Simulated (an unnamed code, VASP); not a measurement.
# Ga2P in VASP and in the unnamed code

```
Ga P
1.0
    -1.59515    1.59515    5.31648
     1.59515   -1.59515    5.31648
     1.59515    1.59515   -5.31648
Ga P
2 1
Direct
  0.35209 0.35209 0.00000
  0.64791 0.64791 0.00000
  0.00000 0.00000 0.00000
```

Alike in both runs: functional PBE; k mesh 20 × 20 × 20; occupations gaussian, width 0.1 eV; no spin polarisation.

The unnamed code relaxed the structure, and its values are those at the end. VASP's run is a single point on that final structure, the one shown.

|  | VASP | unnamed code |
| --- | --- | --- |
| version | VASP 6.6.1 | unnamed code |
| potentials or method | VASP PAW PBE potentials, release 64 (Ga_d, P) | scalar-relativistic, plane waves, PAW |
| plane-wave cutoff (eV) | 520 | 420 |
| valence electrons in the cell | 31 | 31 |

|  | VASP | unnamed code | unnamed code less VASP |
| --- | --- | --- | --- |
| gap on the k mesh at the Fermi level (eV) | none | none | - |
| pressure (GPa) | 0.1 | 0.0 | -0.06 |

A gap of «none» marks a metal or a gap that the smearing closes. With one functional, cell and mesh, what is left measures potentials, basis and numerics.

Run times:

- unnamed code: 7.0 min of wall time on 1 thread of an Arm Neoverse N1, started by `dft run input.yaml --threads 1 --pin off --max-ram 2560MiB --backend cpu --events-out ev --progress --plain --runs-dir out`.

Each time is that of a single run on a shared host, so it is rough. The unnamed code's time covers its whole relaxation, of 5 steps. The unnamed code was a development build. These times show the scale of the cost.
